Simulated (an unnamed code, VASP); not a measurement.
**OsS3F2: VASP beside the unnamed code**

```
CELL_PARAMETERS angstrom
12.20000 0.00000 0.00000
0.00000 12.87000 0.00000
0.00000 0.00000 12.68000
ATOMIC_POSITIONS crystal
Os 0.45629 0.49984 0.50014
S 0.36885 0.49984 0.64538
S 0.36885 0.49984 0.35489
S 0.63076 0.49984 0.50014
F 0.45636 0.65004 0.50014
F 0.45636 0.34965 0.50014
```

Alike in both runs: task single point; functional PBE; k mesh 1 × 1 × 1; occupations gaussian, width 0.01 eV; non-collinear spin, spin-orbit coupling.

|  | VASP | unnamed code |
| --- | --- | --- |
| version | VASP 6.6.1 | unnamed code |
| potentials or method | VASP PAW PBE potentials, release 64 (Os_sv_GW, S, F) | plane waves, PAW |
| plane-wave cutoff (eV) | 520 | 420 |
| valence electrons in the cell | 48 | 48 |

```csv
,VASP,unnamed code,unnamed code less VASP
rms of the force components (eV/Å),0.129,0.100,-0.0285
```

Atom by atom the forces differ by 0.058 eV/Å (rms over components). The unnamed code's warnings: structure snapped to symmetry, xc potential rough in thin density.

Cost of the runs:

|  | VASP | unnamed code |
| --- | --- | --- |
| wall time | not given | 33 s |
| run on | 1 core | 2 threads |
| processor | Intel Xeon Platinum 8488C (Sapphire Rapids) | Arm Neoverse V1 |
| launch command | `mpirun -np 1 vasp_ncl > vasp.out` | `dft run input.yaml --threads 2 --pin off --max-ram 5120MiB --backend cpu --events-out ev --progress --plain --runs-dir out` |

Each run was timed once on a shared host, so it is rough. A run may also have computed things that aren't shown. The unnamed code was a development build. These times show the scale of the cost.
